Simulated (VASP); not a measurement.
Here is a VASP 6.6.1 calculation.

The input POSCAR:

```
BAs
1.0
    3.3658576581      0.0000000000      0.0000000000
   -1.6829288290      2.9149182375      0.0000000000
    0.0000000000      0.0000000000      8.7445942720
B As
2 2
Direct
    0.3333333333      0.6666666667      0.2500000000
    0.6666666667      0.3333333333      0.7500000000
    0.6666666667      0.3333333333      0.2500000000
    0.3333333333      0.6666666667      0.7500000000
```

INCAR.step1

```
PREC = Accurate
ENCUT = 420
EDIFF = 1E-5
ISMEAR = -1
SIGMA = 0.05
LREAL = False
LASPH = True
NELM = 120
ALGO = Normal
ISIF = 2
LWAVE = True
GGA = PE
NBANDS = 16
GGA_COMPAT = False
```

File INCAR.step2:

```
PREC = Accurate
ENCUT = 420
EDIFF = 1E-6
ISMEAR = -1
SIGMA = 0.05
LREAL = False
LASPH = True
NELM = 120
ALGO = Normal
ISIF = 2
LWAVE = False
LCHARG = True
GGA = PE
LHFCALC = True
HFSCREEN = 0.2079
PRECFOCK = Normal
LELF = True
LVHAR = True
ISTART = 1
NBANDS = 16
GGA_COMPAT = False
```

The input KPOINTS:

```
regular mesh
0
Gamma
  6 6 2
```

Potentials or basis: VASP PAW PBE potentials, release 64 (B, As).

Run with:

```console
$ cat potpaw_PBE.64/B/POTCAR potpaw_PBE.64/As/POTCAR > POTCAR
$ cp INCAR.step1 INCAR
$ mpirun -np 1 vasp_std > vasp.out
$ cp INCAR.step2 INCAR
$ mpirun -np 1 vasp_std > vasp.out
```

(1) Predict the pressure.

(2) Estimate the band gap on the k mesh.

Results:

(1) -0.1 GPa.

(2) 1.14 eV.

Caveat: the PAW data sets were made with another functional, which shifts forces and pressure a little; this functional lacks dispersion, which binds layers or chains, so the pressure and a relaxed spacing across them are unreliable.

The HSE06 single point behind this (4 atoms in its input) needed 20 min on one MPI rank of virtual AMD Turin. The host was shared, so the time is rough.
